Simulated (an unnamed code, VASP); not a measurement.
# One calculation of GaSb, two programs

The input INCAR:

```
PREC = Accurate
ENCUT = 520
EDIFF = 1E-6
ISMEAR = 0
SIGMA = 0.15
LREAL = F
LASPH = T
NELM = 60
ALGO = Normal
ISIF = 2
LWAVE = F
LCHARG = F
GGA = PE
NBANDS = 16
```

The input KPOINTS:

```
Automatic mesh
0
Gamma
  18 18 18
```

File POSCAR:

```
GaSb
1.0
   -1.5701065132      2.4050419314      2.6721505264
    1.5701065132     -2.4050419314      2.6721505264
    1.5701065132      2.4050419314     -2.6721505264
Ga Sb
1 1
Direct
    0.0000000000      0.0000000000      0.0000000000
    0.5000000000      0.5000000000      0.0000000000
```

Input for the unnamed code:

```yaml
crystal:
  lattice:
    - [-1.5701065132, 2.4050419314, 2.6721505264]
    - [1.5701065132, -2.4050419314, 2.6721505264]
    - [1.5701065132, 2.4050419314, -2.6721505264]
  atoms:
    - { symbol: Ga, position: [0.0, 0.0, 0.0] }
    - { symbol: Sb, position: [0.5, 0.5, 0.0] }
basis:
  ecutwfc: 420
kpoints:
  mp_grid: { grid: [18, 18, 18] }
hamiltonian:
  xc: pbe
  pseudopotentials: { kind: paw, paw: { folder: soft_1 } }
scf:
  occupations: { method: gaussian, width: 0.15 }
output:
  forces: true
  stress: true
  eigenvalues: true
```

Change from the starting cell: volume 20.181 Å^3 an atom, stretch along a over the lengths across it, relative to the relaxed cell 1.0549.

Alike in both runs: task single point; functional PBE; k mesh 18 × 18 × 18; occupations gaussian, width 0.15 eV; no spin polarisation.

```csv
,VASP,unnamed code
version,VASP 6.6.1,unnamed code
potentials or method,"VASP PAW PBE potentials, release 64 (Ga_d, Sb)","scalar-relativistic, plane waves, PAW"
plane-wave cutoff (eV),520,420
valence electrons in the cell,18,28
```

|  | VASP | unnamed code | unnamed code less VASP |
| --- | --- | --- | --- |
| gap on the k mesh at the Fermi level (eV) | none | none | - |
| pressure (GPa) | 14.3 | 14.2 | -0.11 |
| traceless stress, the component that is largest in VASP (GPa) | 4.10 | 4.07 | -0.031 |

A gap of «none» marks a metal or a gap that the smearing closes. With one functional, cell and mesh, what is left measures potentials, basis and numerics. VASP's potentials hold 18 valence electrons a cell and the unnamed code's 28, so a difference there can come from the potentials and not from the codes.

Neither program's run includes spin-orbit coupling.

Cost of the runs:

- unnamed code: 12 s of wall time on 2 threads of an Intel Xeon Platinum 8488C (Sapphire Rapids), started by `dft run input.yaml --threads 2 --pin off --max-ram 4096MiB --backend cpu --events-out ev --progress --plain --runs-dir out`.

Each run was timed once on a host shared with other jobs, which can slow it. A time includes anything else that the run computed. The unnamed code was a development build. These times show the scale of the cost.
